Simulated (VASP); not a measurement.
# BP (R3m) in VASP: further runs

BP is run at these levels: PBEsol; tasks: single point, relaxation of the atoms.

Program: VASP 6.6.1. These are calculated values, not measurements. Logs are shortened: lines on timing, memory, paths and dates and some standing lists are left out, and cuts for length are marked.

### 1 The cell of the first run

It takes space group R3m (No. 160, trigonal). Conventional cell: a = 3.204 Å, b = 3.204 Å, c = 7.751 Å, α = 90.00°, β = 90.00°, γ = 120.00°. Within 2.6 Å of B (site symmetry 3m) lie 4 P at 1.94 to 1.96 Å. P (site symmetry 3m) has 4 B at 1.94 to 1.96 Å within 2.6 Å.

### 2 Single point, PBEsol (strained cell)

Input file INCAR:

```
PREC     = Accurate       # precision mode
ENCUT    = 500            # plane-wave cutoff, eV
EDIFF    = 1E-6           # SCF threshold, eV
ISMEAR   = 0              # smearing method
SIGMA    = 0.02           # smearing width, eV
LREAL    = False          # projectors in reciprocal space
LASPH    = True           # aspherical terms in the spheres
NELM     = 120            # most SCF steps
ALGO     = Normal         # electronic algorithm
ISIF     = 2              # what is computed and relaxed
LWAVE    = False          # write WAVECAR
LCHARG   = False          # write CHGCAR
GGA      = PS             # functional
NBANDS   = 11             # bands
GGA_COMPAT= False
```

Input file KPOINTS:

```
Automatic mesh
0
Gamma
  9 9 9
```

Input file POSCAR:

```
BP
1.0
   -0.0188344550      2.2469504855      2.2469504855
    2.2469504855     -0.0188344550      2.2469504855
    2.2469504855      2.2469504855     -0.0188344550
B P
1 1
Direct
   -0.0004003426     -0.0004003426     -0.0004003426
    0.2504003426      0.2504003426      0.2504003426
```

Potentials or basis: VASP PAW PBE potentials, release 64 (B, P).

Run with:

```
$ cat potpaw_PBE.64/B/POTCAR potpaw_PBE.64/P/POTCAR > POTCAR
$ mpirun -np 1 vasp_std > vasp.out
```

OUTCAR:

```text
PREC = Accurate
   ENCUT = 500
   EDIFF = 1E-6
   ISMEAR = 0
   LREAL = False
   LASPH = True
   NELM = 120
   ISIF = 2
   GGA = PS

 ion  position               nearest neighbor table
   1  1.000  1.000  1.000-   2 1.94   2 1.96   2 1.96   2 1.96
   2  0.250  0.250  0.250-   1 1.94   1 1.96   1 1.96   1 1.96

  LATTYP: Found a trigonal (rhomboedric) cell.
 ALAT       =     3.1777236672
 COS(alpha) =     0.4916005000

  Lattice vectors:

 A1 = (  -0.0188344550,   2.2469504855,   2.2469504855)
 A2 = (   2.2469504855,  -0.0188344550,   2.2469504855)
 A3 = (   2.2469504855,   2.2469504855,  -0.0188344550)

Analysis of symmetry for initial positions (statically):
=====================================================================
 Subroutine PRICEL returns:
 Original cell was already a primitive cell.

 Routine SETGRP: Setting up the symmetry group for a
 trigonal (rhombohedral) supercell.

 Subroutine GETGRP returns: Found  6 space group operations
 (whereof  6 operations were pure point group operations)
 out of a pool of 12 trial point group operations.

The static configuration has the point symmetry C_3v.

Analysis of symmetry for dynamics (positions and initial velocities):
=====================================================================
 Subroutine PRICEL returns:
 Original cell was already a primitive cell.

 Routine SETGRP: Setting up the symmetry group for a
 trigonal (rhombohedral) supercell.

 Subroutine GETGRP returns: Found  6 space group operations
 (whereof  6 operations were pure point group operations)
 out of a pool of 12 trial point group operations.

The dynamic configuration has the point symmetry C_3v.

 Subroutine INISYM returns: Found  6 space group operations
 (whereof  6 operations are pure point group operations),
 and found     1 'primitive' translations

----------------------------------------------------------------------------------------

                                     Primitive cell

  volume of cell :      22.9740

  direct lattice vectors                    reciprocal lattice vectors
    -0.018834455  2.246950486  2.246950486    -0.219745314  0.221602840  0.221602840
     2.246950486 -0.018834455  2.246950486     0.221602840 -0.219745314  0.221602840
     2.246950486  2.246950486 -0.018834455     0.221602840  0.221602840 -0.219745314

  length of vectors
     3.177723667  3.177723667  3.177723667     0.382757939  0.382757939  0.382757939

  position of ions in fractional coordinates (direct lattice)
     0.999599657  0.999599657  0.999599657
     0.250400343  0.250400343  0.250400343
[... 81 lines left out ...]
   IBRION =     -1    ionic relax: 0-MD 1-quasi-New 2-CG
   NFREE  =      0    steps in history (QN), initial steepest desc. (CG)
   ISIF   =      2    stress and relaxation
   ISYM   =      2    0-nonsym 1-usesym 2-fastsym
   POTIM  = 0.5000    time-step for ionic-motion
   TEBEG  =    0.0;   TEEND  =   0.0 temperature during run
   PSTRESS=    0.0 pullay stress
   NELECT =       8.0000    total number of electrons
   NUPDOWN=      -1.0000    fix difference up-down
   EMIN   =  10.00;   EMAX   =-10.00  energy-range for DOS
   EFERMI =   0.00;   METHOD = LEGACY
   ISMEAR =     0;   SIGMA  =   0.02  broadening in eV -4-tet -1-fermi 0-gaus
   EFERMI_NEDOS =   21; number of points for ismear=-14 and -15
   IALGO  =     38    algorithm
   IMIX   =      4    mixing-type and parameters
     AMIX     =   0.40;   BMIX     =  1.00
     AMIX_MAG =   1.60;   BMIX_MAG =  1.00
  volume/ion in A,a.u.               =      11.49        77.52
  Fermi-wavevector in a.u.,A,eV,Ry     =   1.151753  2.176497 18.048592  1.326534
  Thomas-Fermi vector in A             =   2.288408
   LORBIT       =      0    0 simple, 1 ext, 2 COOP (PROOUT), +10 PAW based schemes
   GGA     = PS    functional components
   LHFCALC =     F    Hartree Fock is set to
   AEXX    =    0.0000 exact exchange contribution
   IVDW    =     0    specifies the selected vdW correction
   LEPSILON=     F    determine dielectric tensor
   LRPA    =     F    only Hartree local field effects (RPA)
 non-spin polarized calculation
 Gauss-broadening in eV      SIGMA  =   0.02
  energy-cutoff  :      500.00
  volume of cell :       22.97
 maximum number of plane-waves:       594
   NGX = 11   NGY = 11   NGZ = 11

 number of electron       8.0000001 magnetization

 Free energy of the ion-electron system (eV)
  ---------------------------------------------------
  ext. energy  EPLUGINS =         0.00000000
  ---------------------------------------------------
  free energy    TOTEN  =       -13.66944908 eV

  energy without entropy =      -13.66944908  energy(sigma->0) =      -13.66944908

 E-fermi :   7.7888     XC(G=0): -11.1166

 val. band max:        7.6830901116   @ k =   0.0000   0.0000   0.0000
 cond. band min:       8.7121042656   @ k =   0.4444   0.4444   0.0000
 fundamental gap:      1.0290141541
 Fermi energy:         7.7887671009

 k-point     1 :       0.0000    0.0000    0.0000
  band No.  band energies     occupation
      1      -8.0436      2.00000
      2       7.5671      2.00000
      3       7.5671      2.00000
      4       7.6831      2.00000
      5      10.9194      0.00000
      6      10.9194      0.00000
      7      11.1174      0.00000
      8      15.2138      0.00000
      9      18.9680      0.00000
     10      19.7781      0.00000
     11      19.7781      0.00000
[... 309 lines left out ...]
 k-point    24 :       0.4444    0.4444    0.0000
  band No.  band energies     occupation
      1      -3.6108      2.00000
      2      -0.4630      2.00000
      3       3.3986      2.00000
      4       3.5432      2.00000
      5       8.7121      0.00000
      6       9.3868      0.00000
      7      19.4209      0.00000
      8      19.4800      0.00000
      9      22.7544      0.00000
     10      24.1681      0.00000
     11      26.0208      0.00000

 [... further k-points ...]
[... 5 lines left out ...]
  --------------------------------------------------------------------------------------
  -------------------------------------------------------------------------------------
  Total        0.1410438      0.1410438      0.1410438      0.2277742      0.2277742      0.2277742
  in kB        9.8362102      9.8362102      9.8362102     15.8846744     15.8846744     15.8846744
  external PRESSURE =       9.8362102 kB  Pullay stress =       0.0000000 kB

 VOLUME and BASIS-vectors are now :
 -----------------------------------------------------------------------------
  energy-cutoff  :      500.00
  volume of cell :       22.97
      direct lattice vectors                 reciprocal lattice vectors
    -0.018834455  2.246950486  2.246950486    -0.219745314  0.221602840  0.221602840
     2.246950486 -0.018834455  2.246950486     0.221602840 -0.219745314  0.221602840
     2.246950486  2.246950486 -0.018834455     0.221602840  0.221602840 -0.219745314

 POSITION                                       TOTAL-FORCE (eV/Angst)
 -----------------------------------------------------------------------------------
      4.47327      4.47327      4.47327        -0.000511     -0.000511     -0.000511
      1.12056      1.12056      1.12056         0.000511      0.000511      0.000511
 -----------------------------------------------------------------------------------
    total drift:                                0.000015      0.000015      0.000015

  FREE ENERGIE OF THE ION-ELECTRON SYSTEM (eV)
  ---------------------------------------------------
  free  energy   TOTEN  =       -13.6694490823 eV

  energy  without entropy=      -13.6694490823  energy(sigma->0) =      -13.66944908
```

stdout:

```text
POSCAR found type information on POSCAR B P
 POSCAR found :  2 types and       2 ions
 scaLAPACK will be used
 -----------------------------------------------------------------------------
|                                                                             |
|                                                                             |
|     You enforced a specific xc type in the INCAR file but a different       |
|     I HOPE YOU KNOW WHAT YOU ARE DOING!                                     |
|                                                                             |
 -----------------------------------------------------------------------------

 LDA part: xc-table for (Slater+PW92), standard interpolation
 POSCAR, INCAR and KPOINTS ok, starting setup
 FFT: planning ... GRIDC
 FFT: planning ... GRID_SOFT
 FFT: planning ... GRID
 WAVECAR not read
 entering main loop
```

It took 10 s on 1 thread of AMD EPYC 9R45 (Zen 5), shared host; peak memory 0.11 GiB.

What came out:

```
Free energy            : -13.6694 eV
Pressure               : 1.0 GPa
Band gap on the k mesh : 1.03 eV (least direct gap 3.24 eV)
```

Caveat: the cell differs from its parent crystal (strained cell); the PAW data sets were made with another functional, which shifts forces and pressure a little; an odd mesh through Γ misses points on the zone boundary, where band edges can lie.

### 3 Single point, PBEsol (strained cell)

Input file INCAR:

```
SYSTEM = BP
  PREC = Accurate
  ENCUT = 500
  EDIFF = 1E-6
  ISMEAR = 0
  SIGMA = 0.02
  LREAL = .FALSE.
  LASPH = .TRUE.
  NELM = 120
  ALGO = Normal
  ISIF = 2
  LWAVE = .FALSE.
  LCHARG = .FALSE.
  GGA = PS
  NBANDS = 11
  GGA_COMPAT = .FALSE.
```

Input file KPOINTS:

```
Automatic mesh
0
G
  9 9 9
  0 0 0
```

Input file POSCAR:

```
BP
1.0
   -0.0117131594      2.2433898376      2.2433898376
    2.2433898376     -0.0117131594      2.2433898376
    2.2433898376      2.2433898376     -0.0117131594
B P
1 1
Direct
   -0.0002562882     -0.0002562882     -0.0002562882
    0.2502562882      0.2502562882      0.2502562882
```

Potentials or basis: VASP PAW PBE potentials, release 64 (B, P).

Run with:

```
$ cat potpaw_PBE.64/B/POTCAR potpaw_PBE.64/P/POTCAR > POTCAR
$ mpirun -np 1 vasp_std > vasp.out
```

Wall time 10 s (1 thread of AMD EPYC 9R45 (Zen 5), shared host); peak memory 0.11 GiB.

The run converged. Its results:

```yaml
Free_energy: -13.6687 eV
Pressure: 2.6 GPa
Band_gap_on_the_k_mesh: 1.05 eV (least direct gap 3.30 eV)
```

Stress tensor (GPa, compression positive):
```
2.64 1.01 1.01
1.01 2.64 1.01
1.01 1.01 2.64
```

Levels at points of the mesh, in eV from the valence-band top:
| k point | band 1 | band 2 | band 3 | band 4 | band 5 | band 6 | band 7 | band 8 | band 9 |
| --- | --- | --- | --- | --- | --- | --- | --- | --- | --- |
| (0.00, 0.00, 0.00) | -15.79 | -0.08 | -0.08 | 0.00 | 3.30 | 3.30 | 3.43 | 7.70 | 11.38 |

Caveat: the cell differs from its parent crystal (strained cell); the PAW data sets were made with another functional, which shifts forces and pressure a little; an odd mesh through Γ misses points on the zone boundary, where band edges can lie.

### 4 Single point, PBEsol (strained cell)

Input file INCAR:

```
PREC = Accurate ; ENCUT = 500
EDIFF = 1E-6 ; ISMEAR = 0
SIGMA = 0.02 ; LREAL = False
LASPH = True ; NELM = 120
ALGO = Normal ; ISIF = 2
LWAVE = False ; LCHARG = False
GGA = PS ; NBANDS = 11
GGA_COMPAT = False
```

Input file KPOINTS:

```
Automatic mesh
0
Gamma
  9 9 9
```

Input file POSCAR:

```
BP
1.0
   -0.0165732521      2.2458198840      2.2458198840
    2.2458198840     -0.0165732521      2.2458198840
    2.2458198840      2.2458198840     -0.0165732521
B P
1 1
Direct
   -0.0003565400     -0.0003565400     -0.0003565400
    0.2503565400      0.2503565400      0.2503565400
```

Run with:

```
$ cat potpaw_PBE.64/B/POTCAR potpaw_PBE.64/P/POTCAR > POTCAR
$ mpirun -np 1 vasp_std > vasp.out
```

Wall time 10 s (1 thread of AMD EPYC 9R45 (Zen 5), shared host); peak memory 0.11 GiB.

The run converged. Its results:

```
Free energy            : -13.6695 eV
Pressure               : 1.5 GPa
Band gap on the k mesh : 1.03 eV (least direct gap 3.26 eV)
```

Stress tensor (GPa, compression positive):
```
1.50 1.41 1.41
1.41 1.50 1.41
1.41 1.41 1.50
```

Levels at points of the mesh, in eV from the valence-band top:
```csv
k point,band 1,band 2,band 3,band 4,band 5,band 6,band 7,band 8,band 9
"(0.00, 0.00, 0.00)",-15.75,-0.10,-0.10,0.00,3.26,3.26,3.43,7.58,11.31
```

Caveat: the cell differs from its parent crystal (strained cell); the PAW data sets were made with another functional, which shifts forces and pressure a little; an odd mesh through Γ misses points on the zone boundary, where band edges can lie.

### 5 Relaxation of the atoms, PBEsol (strained cell)

Input file INCAR:

```
ALGO = Normal
EDIFF = 1E-7
EDIFFG = -0.002
ENCUT = 450
GGA = PS
GGA_COMPAT = False
IBRION = 2
ISIF = 2
ISMEAR = 0
LASPH = True
LCHARG = False
LREAL = False
LWAVE = False
NELM = 120
NELMIN = 4
NSW = 60
PREC = Accurate
SIGMA = 0.02
```

Input file KPOINTS:

```
k-points
0
Gamma
  9 9 9
```

Input file POSCAR:

```
BP
1.0
   -0.0117131594      2.2433898376      2.2433898376
    2.2433898376     -0.0117131594      2.2433898376
    2.2433898376      2.2433898376     -0.0117131594
B P
1 1
Direct
   -0.0004003426     -0.0004003426     -0.0004003426
    0.2504003426      0.2504003426      0.2504003426
```

Run with:

```
$ cat potpaw_PBE.64/B/POTCAR potpaw_PBE.64/P/POTCAR > POTCAR
$ mpirun -np 1 vasp_std > vasp.out
```

It took 14 s on 1 thread of AMD EPYC 9R45 (Zen 5), shared host; peak memory 0.11 GiB.

Results (log left out):

```yaml
Free_energy: -13.6684 eV
Energy_gained_by_relaxing: 0.0 meV/atom
Ionic_steps: 3
Pressure_after_relaxing: 2.7 GPa
Band_gap_on_the_k_mesh: 1.05 eV (least direct gap 3.30 eV)
```

Stress tensor (GPa, compression positive):
```
2.67 1.00 1.00
1.00 2.67 1.00
1.00 1.00 2.67
```

Final structure:
```cif
data_structure
_symmetry_space_group_name_H-M 'P 1'
_symmetry_Int_Tables_number 1
_cell_length_a 3.1727
_cell_length_b 3.1727
_cell_length_c 3.1727
_cell_angle_alpha 60.345
_cell_angle_beta 60.345
_cell_angle_gamma 60.345
_cell_volume 22.76
loop_
_atom_site_label
_atom_site_type_symbol
_atom_site_fract_x
_atom_site_fract_y
_atom_site_fract_z
_atom_site_occupancy
B1 B 0.99974 0.99974 0.99974 1
P1 P 0.25026 0.25026 0.25026 1
```

Levels at points of the mesh, in eV from the valence-band top:
```tsv
k point	band 1	band 2	band 3	band 4	band 5	band 6	band 7	band 8
(0.00, 0.00, 0.00)	-15.79	-0.08	-0.08	0.00	3.30	3.30	3.43	7.70
```

Caveat: the cell differs from its parent crystal (strained cell); the PAW data sets were made with another functional, which shifts forces and pressure a little; an odd mesh through Γ misses points on the zone boundary, where band edges can lie.

### 6 Relaxation of the atoms, PBEsol (strained cell)

Input file INCAR:

```
SYSTEM = BP
ALGO = Normal
EDIFF = 1E-7
EDIFFG = -0.002
ENCUT = 450
GGA = PS
GGA_COMPAT = .False.
IBRION = 2
ISIF = 2
ISMEAR = 0
LASPH = .True.
LCHARG = .False.
LREAL = .False.
LWAVE = .False.
NELM = 120
NELMIN = 4
NSW = 60
PREC = Accurate
SIGMA = 0.02
```

Input file KPOINTS:

```
k-points
0
Gamma
  9 9 9
  0 0 0
```

Input file POSCAR:

```
BP
1.0
   -0.0165732521      2.2458198840      2.2458198840
    2.2458198840     -0.0165732521      2.2458198840
    2.2458198840      2.2458198840     -0.0165732521
B P
1 1
Direct
   -0.0002562882     -0.0002562882     -0.0002562882
    0.2502562882      0.2502562882      0.2502562882
```

Potentials or basis: VASP PAW PBE potentials, release 64 (B, P).

Run with:

```
$ cat potpaw_PBE.64/B/POTCAR potpaw_PBE.64/P/POTCAR > POTCAR
$ mpirun -np 1 vasp_std > vasp.out
```

Wall time 14 s (1 thread of AMD EPYC 9R45 (Zen 5), shared host); peak memory 0.11 GiB.

The run converged. Its results:

```yaml
Free_energy: -13.6693 eV
Energy_gained_by_relaxing: 0.0 meV/atom
Ionic_steps: 3
Pressure_after_relaxing: 1.5 GPa
Band_gap_on_the_k_mesh: 1.03 eV (least direct gap 3.26 eV)
```

Stress tensor (GPa, compression positive):
```
1.53 1.41 1.41
1.41 1.53 1.41
1.41 1.41 1.53
```

Final structure:
```xyz
2
Lattice="-0.0166 2.2458 2.2458 2.2458 -0.0166 2.2458 2.2458 2.2458 -0.0166" Properties=species:S:1:pos:R:3 pbc="T T T"
B     4.4735    4.4735    4.4735
P     1.1204    1.1204    1.1204
```

Levels at points of the mesh, in eV from the valence-band top:
| k point | band 1 | band 2 | band 3 | band 4 | band 5 | band 6 | band 7 | band 8 |
| --- | --- | --- | --- | --- | --- | --- | --- | --- |
| (0.00, 0.00, 0.00) | -15.75 | -0.10 | -0.10 | 0.00 | 3.26 | 3.26 | 3.43 | 7.58 |

Caveat: the cell differs from its parent crystal (strained cell); the PAW data sets were made with another functional, which shifts forces and pressure a little; an odd mesh through Γ misses points on the zone boundary, where band edges can lie.

### 7 Relaxation of the atoms, PBEsol (strained cell)

Input file INCAR:

```
SYSTEM = BP
PREC = Accurate
ENCUT = 450
EDIFF = 1E-7
ISMEAR = 0
SIGMA = 0.02
LREAL = .FALSE.
LASPH = .TRUE.
NELM = 120
ALGO = Normal
ISIF = 2
LWAVE = .FALSE.
LCHARG = .FALSE.
GGA = PS
IBRION = 2
NSW = 60
EDIFFG = -0.002
GGA_COMPAT = .FALSE.
NELMIN = 4
```

Input file KPOINTS:

```
regular mesh
0
G
  9 9 9
  0 0 0
```

Input file POSCAR:

```
BP
1.0
   -0.0188344550      2.2469504855      2.2469504855
    2.2469504855     -0.0188344550      2.2469504855
    2.2469504855      2.2469504855     -0.0188344550
B P
1 1
Direct
    0.0000000000      0.0000000000      0.0000000000
    0.2500000000      0.2500000000      0.2500000000
```

Run with:

```
$ cat potpaw_PBE.64/B/POTCAR potpaw_PBE.64/P/POTCAR > POTCAR
$ mpirun -np 1 vasp_std > vasp.out
```

It took 15 s on 1 thread of AMD EPYC 9R45 (Zen 5), shared host; peak memory 0.11 GiB.

It converged, with:

| Property | Result |
| --- | --- |
| Free energy | -13.6692 eV |
| Energy gained by relaxing | 0.2 meV/atom |
| Ionic steps | 3 |
| Pressure after relaxing | 1.0 GPa |
| Band gap on the k mesh | 1.03 eV (least direct gap 3.24 eV) |

Stress tensor (GPa, compression positive):
```
1.01 1.59 1.59
1.59 1.01 1.59
1.59 1.59 1.01
```

The path:
```csv
step,energy change (eV),largest force (eV/Å),pressure (GPa)
1,0.0000,0.1263,1.04
2,0.0000,0.1174,1.00
3,-0.0004,0.0001,1.01
```

Final structure:
```yaml
crystal:
  lattice:
    - [-0.01883, 2.24695, 2.24695]
    - [2.24695, -0.01883, 2.24695]
    - [2.24695, 2.24695, -0.01883]
  atoms:
    - { symbol: B, position: [0.99960, 0.99960, 0.99960] }
    - { symbol: P, position: [0.25040, 0.25040, 0.25040] }
```

Levels at points of the mesh, in eV from the valence-band top:
| k point | band 2 | band 3 | band 4 | band 5 | band 6 | band 7 |
| --- | --- | --- | --- | --- | --- | --- |
| (0.00, 0.00, 0.00) | -0.12 | -0.12 | 0.00 | 3.24 | 3.24 | 3.43 |

Caveat: the cell differs from its parent crystal (strained cell); the PAW data sets were made with another functional, which shifts forces and pressure a little; an odd mesh through Γ misses points on the zone boundary, where band edges can lie.

### 8 The runs side by side

```tsv
task	cell	cutoff (eV)	gap on the mesh (eV)	pressure (GPa)
single point	a = 3.178 Å, angles 60.6°, 2 atoms	500	1.03	1.0
single point	a = 3.173 Å, angles 60.3°, 2 atoms	500	1.05	2.6
single point	a = 3.176 Å, angles 60.5°, 2 atoms	500	1.03	1.5
relaxation of the atoms	atoms relaxed from a = 3.173 Å, angles 60.3°, 2 atoms	450	1.05	2.7
relaxation of the atoms	atoms relaxed from a = 3.176 Å, angles 60.5°, 2 atoms	450	1.03	1.5
relaxation of the atoms	atoms relaxed from a = 3.178 Å, angles 60.6°, 2 atoms	450	1.03	1.0
```

Alike in all rows: level PBEsol; potentials or basis VASP PAW PBE potentials, release 64 (B, P); no spin polarisation; k mesh 9 × 9 × 9; smearing gaussian 0.02 eV.

Caveats: the PAW data sets were made with another functional, which shifts forces and pressure a little; an odd mesh through Γ misses points on the zone boundary, where band edges can lie.

Absolute energies hang on the potentials; compare differences alone.
